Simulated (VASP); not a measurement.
# CdF2 (Fm-3m) in VASP: further runs, part 2 of 2

VASP 6.6.1. The steps go on from the part before.

## 3. Single point, r2SCAN

POSCAR reads:

```
CdF2
1.0
    3.8098910000      0.0000000000      0.0000000000
    1.9049455000      3.2994623916      0.0000000000
    1.9049455000      1.0998207972      3.1107629752
Cd F
1 2
Direct
    0.0000000000      0.0000000000      0.0000000000
    0.2500000000      0.2500000000      0.2500000000
    0.7500000000      0.7500000000      0.7500000000
```

INCAR.step1 reads:

```
  PREC = Accurate
  ENCUT = 660
  ISMEAR = 0
  SIGMA = 0.01
  LREAL = False
  LASPH = True
  NELM = 120
  NBANDS = 20
  GGA = PE
  ALGO = Normal
  EDIFF = 1E-5
  LWAVE = True
  LCHARG = False
  GGA_COMPAT = False
```

INCAR.step2 reads:

```
  PREC = Accurate
  ENCUT = 660
  EDIFF = 1E-6
  ISMEAR = 0
  SIGMA = 0.01
  LREAL = False
  LASPH = True
  NELM = 120
  ALGO = Normal
  ISIF = 2
  LWAVE = False
  LCHARG = False
  METAGGA = R2SCAN
  LMIXTAU = True
  NBANDS = 20
  ISTART = 1
  GGA_COMPAT = False
```

KPOINTS reads:

```
Automatic mesh
0
Gamma
  4 4 4
```

Potentials or basis: VASP PAW PBE potentials, release 64 (Cd, F).

Started as:

```console
> cat potpaw_PBE.64/Cd/POTCAR potpaw_PBE.64/F/POTCAR > POTCAR
> cp INCAR.step1 INCAR
> mpirun -np 1 vasp_std > vasp.out
> cp INCAR.step2 INCAR
> mpirun -np 1 vasp_std > vasp.out
```

OUTCAR:

```text
PREC = Accurate
   ENCUT = 660
   EDIFF = 1E-6
   ISMEAR = 0
   LREAL = False
   LASPH = True
   NELM = 120
   ISIF = 2
   METAGGA = R2SCAN
   ISTART = 1

 ion  position               nearest neighbor table
   1  0.000  0.000  0.000-   3 2.33   2 2.33   2 2.33   3 2.33   3 2.33   2 2.33   3 2.33   2 2.33

   2  0.250  0.250  0.250-   1 2.33   1 2.33   1 2.33   1 2.33
   3  0.750  0.750  0.750-   1 2.33   1 2.33   1 2.33   1 2.33

  LATTYP: Found a face centered cubic cell.
 ALAT       =     5.3879995233

  Lattice vectors:

 A1 = (   3.8098910000,   0.0000000000,   0.0000000000)
 A2 = (   1.9049455000,   3.2994623916,   0.0000000000)
 A3 = (   1.9049455000,   1.0998207972,   3.1107629752)

Analysis of symmetry for initial positions (statically):
=====================================================================
 Subroutine PRICEL returns:
 Original cell was already a primitive cell.

 Routine SETGRP: Setting up the symmetry group for a
 face centered cubic supercell.

 Subroutine GETGRP returns: Found 48 space group operations
 (whereof 48 operations were pure point group operations)
 out of a pool of 48 trial point group operations.

The static configuration has the point symmetry O_h .

Analysis of symmetry for dynamics (positions and initial velocities):
=====================================================================
 Subroutine PRICEL returns:
 Original cell was already a primitive cell.

 Routine SETGRP: Setting up the symmetry group for a
 face centered cubic supercell.

 Subroutine GETGRP returns: Found 48 space group operations
 (whereof 48 operations were pure point group operations)
 out of a pool of 48 trial point group operations.

The dynamic configuration has the point symmetry O_h .

 Subroutine INISYM returns: Found 48 space group operations
 (whereof 48 operations are pure point group operations),
 and found     1 'primitive' translations

----------------------------------------------------------------------------------------

                                     Primitive cell

  volume of cell :      39.1041

  direct lattice vectors                    reciprocal lattice vectors
     3.809891000  0.000000000  0.000000000     0.262474701 -0.151539839 -0.107154848
     1.904945500  3.299462392  0.000000000     0.000000000  0.303079678 -0.107154848
     1.904945500  1.099820797  3.110762975     0.000000000  0.000000000  0.321464544

  length of vectors
     3.809891000  3.809891000  3.809891000     0.321464544  0.321464544  0.321464544

  position of ions in fractional coordinates (direct lattice)
     0.000000000  0.000000000  0.000000000
     0.250000000  0.250000000  0.250000000
     0.750000000  0.750000000  0.750000000

  ion indices of the primitive-cell ions
   primitive index   ion index
                 1           1
                 2           2
                 3           3

----------------------------------------------------------------------------------------

 KPOINTS: Automatic mesh

Automatic generation of k-mesh.
 Grid dimensions read from file:
 generate k-points for:    4    4    4

 Generating k-lattice:

  Cartesian coordinates                     Fractional coordinates (reciprocal lattice)
     0.065618675 -0.037884960 -0.026788712     0.250000000 -0.000000000 -0.000000000
     0.000000000  0.075769920 -0.026788712     0.000000000  0.250000000  0.000000000
     0.000000000  0.000000000  0.080366136     0.000000000  0.000000000  0.250000000

  Length of vectors
     0.080366136  0.080366136  0.080366136

  Shift w.r.t. Gamma in fractional coordinates (k-lattice)
     0.000000000  0.000000000  0.000000000

 Subroutine IBZKPT returns following result:
 ===========================================

 Found      8 irreducible k-points:

 Following reciprocal coordinates:
            Coordinates               Weight
  0.000000  0.000000  0.000000      1.000000
  0.250000  0.000000  0.000000      8.000000
  0.500000  0.000000  0.000000      4.000000
  0.250000  0.250000  0.000000      6.000000
  0.500000  0.250000  0.000000     24.000000
 -0.250000  0.250000 -0.000000     12.000000
  0.500000  0.500000  0.000000      3.000000
 -0.250000  0.500000  0.250000      6.000000
   k-points           NKPTS =      8   k-points in BZ     NKDIM =      8   number of bands    NBANDS=     20
   number of dos      NEDOS =    301   number of ions     NIONS =      3
   total plane-waves  NPLWV =  32768
   dimension x,y,z NGX =    32 NGY =   32 NGZ =   32
   dimension x,y,z NGXF=    64 NGYF=   64 NGZF=   64
   ions per type =               1   2
   NGX,Y,Z   is equivalent  to a cutoff of  13.96, 13.96, 13.96 a.u.
   NGXF,Y,Z  is equivalent  to a cutoff of  27.93, 27.93, 27.93 a.u.
 SYSTEM =  unknown system
   PREC   = accura    normal or accurate (medium, high low for compatibility)
   ISTART =      1    job   : 0-new  1-cont  2-samecut
   ICHARG =      0    charge: 1-file 2-atom 10-const
   ISPIN  =      1    spin polarized calculation?
   LNONCOLLINEAR =      F non collinear calculations
   LSORBIT =      F    spin-orbit coupling
   LASPH  =      T    aspherical Exc in radial PAW
   ENCUT  =  660.0 eV  48.51 Ry    6.96 a.u.   7.98  7.98  7.98*2*pi/ulx,y,z
   NELM   =    120;   NELMIN=  2; NELMDL=  0     # of ELM steps
   EDIFF  = 0.1E-05   stopping-criterion for ELM
   LREAL  =      F    real-space projection
   EDIFFG = 0.1E-04   stopping-criterion for IOM
   NSW    =      0    number of steps for IOM
   IBRION =     -1    ionic relax: 0-MD 1-quasi-New 2-CG
   NFREE  =      0    steps in history (QN), initial steepest desc. (CG)
   ISIF   =      2    stress and relaxation
   ISYM   =      2    0-nonsym 1-usesym 2-fastsym
   POTIM  = 0.5000    time-step for ionic-motion
   TEBEG  =    0.0;   TEEND  =   0.0 temperature during run
   PSTRESS=    0.0 pullay stress
   NELECT =      26.0000    total number of electrons
   NUPDOWN=      -1.0000    fix difference up-down
   EMIN   =  10.00;   EMAX   =-10.00  energy-range for DOS
   EFERMI =   0.00;   METHOD = LEGACY
   ISMEAR =     0;   SIGMA  =   0.01  broadening in eV -4-tet -1-fermi 0-gaus
   EFERMI_NEDOS =   21; number of points for ismear=-14 and -15
   IALGO  =     38    algorithm
   IMIX   =      4    mixing-type and parameters
     AMIX     =   0.40;   BMIX     =  1.00
     AMIX_MAG =   1.60;   BMIX_MAG =  1.00
  volume/ion in A,a.u.               =      13.03        87.96
  Fermi-wavevector in a.u.,A,eV,Ry     =   1.428867  2.700167 27.778473  2.041660
  Thomas-Fermi vector in A             =   2.548882
   LORBIT       =      0    0 simple, 1 ext, 2 COOP (PROOUT), +10 PAW based schemes
   METAGGA = R2SCAN    functional components
   LHFCALC =     F    Hartree Fock is set to
   AEXX    =    0.0000 exact exchange contribution
   IVDW    =     0    specifies the selected vdW correction
   LEPSILON=     F    determine dielectric tensor
   LRPA    =     F    only Hartree local field effects (RPA)
 non-spin polarized calculation
 Gauss-broadening in eV      SIGMA  =   0.01
  energy-cutoff  :      660.00
  volume of cell :       39.10
 maximum number of plane-waves:      1540
   NGX = 15   NGY = 15   NGZ = 15

 number of electron      25.9999993 magnetization

 Free energy of the ion-electron system (eV)
  ---------------------------------------------------
  ext. energy  EPLUGINS =         0.00000000
  ---------------------------------------------------
  free energy    TOTEN  =       -33.72731001 eV

  energy without entropy =      -33.72731001  energy(sigma->0) =      -33.72731001

 E-fermi :  -1.7680     XC(G=0): -11.0474

 val. band max:       -1.8732302488   @ k =  -0.2500   0.5000   0.2500
 cond. band min:       1.8814634902   @ k =   0.0000   0.0000   0.0000
 fundamental gap:      3.7546937390
 Fermi energy:        -1.7680382237

 k-point     1 :       0.0000    0.0000    0.0000
  band No.  band energies     occupation
      1     -23.8112      2.00000
      2     -22.7443      2.00000
      3      -7.5009      2.00000
      4      -7.5009      2.00000
      5      -7.5009      2.00000
      6      -6.2618      2.00000
[... 12 lines left out ...]
     19      18.9939      0.00000
     20      18.9939      0.00000
[... 139 lines left out ...]
 k-point     8 :      -0.2500    0.5000    0.2500
  band No.  band energies     occupation
      1     -23.2383      2.00000
      2     -23.2383      2.00000
      3      -6.9043      2.00000
      4      -6.5293      2.00000
      5      -6.5199      2.00000
      6      -6.3690      2.00000
[... 12 lines left out ...]
     19      18.2027      0.00000
     20      20.6390      0.00000

------------------------ aborting loop because EDIFF is reached ----------------------------------------

  FORCE on cell =-STRESS in cart. coord.  units (eV):
  Direction    XX          YY          ZZ          XY          YZ          ZX
  --------------------------------------------------------------------------------------
  -------------------------------------------------------------------------------------
  Total        0.1875471      0.1875471      0.1875471     -0.0000000      0.0000000     -0.0000000
  in kB        7.6841925      7.6841925      7.6841925     -0.0000000      0.0000000     -0.0000000
  external PRESSURE =       7.6841925 kB  Pullay stress =       0.0000000 kB

 VOLUME and BASIS-vectors are now :
 -----------------------------------------------------------------------------
  energy-cutoff  :      660.00
  volume of cell :       39.10
      direct lattice vectors                 reciprocal lattice vectors
     3.809891000  0.000000000  0.000000000     0.262474701 -0.151539839 -0.107154848
     1.904945500  3.299462392  0.000000000     0.000000000  0.303079678 -0.107154848
     1.904945500  1.099820797  3.110762975     0.000000000  0.000000000  0.321464544

 POSITION                                       TOTAL-FORCE (eV/Angst)
 -----------------------------------------------------------------------------------
      0.00000      0.00000      0.00000         0.000000     -0.000000      0.000000
      1.90495      1.09982      0.77769         0.000000      0.000000     -0.000000
      5.71484      3.29946      2.33307        -0.000000     -0.000000      0.000000
 -----------------------------------------------------------------------------------
    total drift:                                0.000000      0.000000     -0.000000

  FREE ENERGIE OF THE ION-ELECTRON SYSTEM (eV)
  ---------------------------------------------------
  free  energy   TOTEN  =       -33.7273100140 eV

  energy  without entropy=      -33.7273100140  energy(sigma->0) =      -33.72731001
```

It took 51 s on 1 thread of Intel Xeon (Emerald Rapids), shared host; peak memory 0.19 GiB.

Results:

```yaml
Free_energy: -33.7273 eV
Pressure: 0.8 GPa
Band_gap_on_the_k_mesh: 3.75 eV (least direct gap 4.26 eV)
```

Levels at points of the mesh, in eV from the valence-band top:
```
           k point  band 11  band 12  band 13  band 14  band 15  band 16
(0.00, 0.00, 0.00)    -0.50    -0.50    -0.50     3.75    13.62    13.62
(0.50, 0.00, 0.00)    -1.85    -0.40    -0.40     7.99     9.70    15.60
(0.50, 0.50, 0.00)    -0.51    -0.09    -0.09     8.88    10.55    12.19
```

Caveat: the k points lie up to 0.50 Å⁻¹ apart; the PAW data sets were made with another functional, which shifts forces and pressure a little. A k mesh can miss the band edges.

## 4. Single point, PBE0

POSCAR is that of step 3.

INCAR.step1 reads:

```
PREC = Accurate ; ENCUT = 520
EDIFF = 1E-5 ; ISMEAR = 0
SIGMA = 0.01 ; LREAL = False
LASPH = True ; NELM = 120
ALGO = Normal ; ISIF = 2
LWAVE = True ; LCHARG = False
NBANDS = 20 ; GGA = PE
GGA_COMPAT = False
```

INCAR.step2 reads:

```
PREC = Accurate ; ENCUT = 520
EDIFF = 1E-6 ; ISMEAR = 0
SIGMA = 0.01 ; LREAL = False
LASPH = True ; NELM = 120
ALGO = Normal ; ISIF = 2
LWAVE = False ; LCHARG = False
GGA = PE ; LHFCALC = True
AEXX = 0.25 ; PRECFOCK = Normal
NBANDS = 20 ; ISTART = 1
GGA_COMPAT = False
```

KPOINTS reads:

```
regular mesh
0
Gamma
  4 4 4
```

Started as:

```console
> cat potpaw_PBE.64/Cd/POTCAR potpaw_PBE.64/F/POTCAR > POTCAR
> cp INCAR.step1 INCAR
> mpirun -np 1 vasp_std > vasp.out
> cp INCAR.step2 INCAR
> mpirun -np 1 vasp_std > vasp.out
```

It took 21 min on 1 thread of Intel Xeon (Emerald Rapids), shared host; peak memory 0.18 GiB.

The run converged. Its results:

- Free energy: -15.1213 eV
- Pressure: 2.3 GPa
- Band gap on the k mesh: 5.93 eV (least direct gap 6.51 eV)

Levels at points of the mesh, in eV from the valence-band top:
```
           k point  band 11  band 12  band 13  band 14  band 15  band 16
(0.00, 0.00, 0.00)    -0.58    -0.58    -0.58     5.93    15.76    15.76
(0.50, 0.00, 0.00)    -1.94    -0.45    -0.45    10.30    12.03    17.79
(0.50, 0.50, 0.00)    -0.53    -0.09    -0.09    11.23    12.66    14.66
```

Caveat: the k points lie up to 0.50 Å⁻¹ apart; the PAW data sets were made with another functional, which shifts forces and pressure a little. A k mesh can miss the band edges.

## 5. Summary

| level | cutoff (eV) | grid for exact exchange (PRECFOCK) | share of exact exchange | gap on the mesh (eV) | pressure (GPa) |
| --- | --- | --- | --- | --- | --- |
| PBE | 600 | - | - | 3.07 | 6.0 |
| r2SCAN | 660 | - | - | 3.75 | 0.8 |
| PBE0 | 520 | Normal | 0.25 | 5.93 | 2.3 |

Alike in all rows: task single point; potentials or basis VASP PAW PBE potentials, release 64 (Cd, F); no spin polarisation; cell as given; k mesh 4 × 4 × 4; smearing gaussian 0.01 eV.

Caveats: all runs use coarse meshes; the PAW data sets were made with another functional, which shifts forces and pressure a little (at least some runs).

Absolute energies hang on the potentials; compare differences alone.
